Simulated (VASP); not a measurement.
Here is a VASP 6.6.1 calculation.

File INCAR:

```
PREC = Accurate ; ENCUT = 600
EDIFF = 1E-6 ; ISMEAR = 0
SIGMA = 0.1 ; LREAL = F
LASPH = T ; NELM = 120
ALGO = Normal ; ISIF = 2
LWAVE = F ; LCHARG = T
GGA = CA ; LELF = T
LVHAR = T ; NBANDS = 16
GGA_COMPAT = F
```

Contents of KPOINTS:

```
regular mesh
0
Gamma
  16 16 16
```

POSCAR

```
TiN
1.0
    0.0000000000      2.0857384672      2.0857384672
    2.0857384672      0.0000000000      2.0857384672
    2.0857384672      2.0857384672      0.0000000000
Ti N
1 1
Direct
    0.0000000000      0.0000000000      0.0000000000
    0.5000000000      0.5000000000      0.5000000000
```

Potentials or basis: VASP PAW LDA potentials, release 64 (Ti_sv, N).

Command:

```console
$ cat potpaw_LDA.64/Ti_sv/POTCAR potpaw_LDA.64/N/POTCAR > POTCAR
$ mpirun -np 1 vasp_std > vasp.out
```

Q: What does it give for the pressure?

A: 1.0 GPa.

Q: What does it give for the band gap on the k mesh?

A: Zero (an odd number of electrons rules out a gap without spin polarisation).

Caveat: an odd number of electrons without spin polarisation forces a metal; a magnetic or distorted state may lie lower.

Run time: the LDA single point behind this (2 atoms in its input) took 60 s of wall time on one MPI rank of Intel Xeon 8481C. The host was shared with other jobs, which can slow a run.
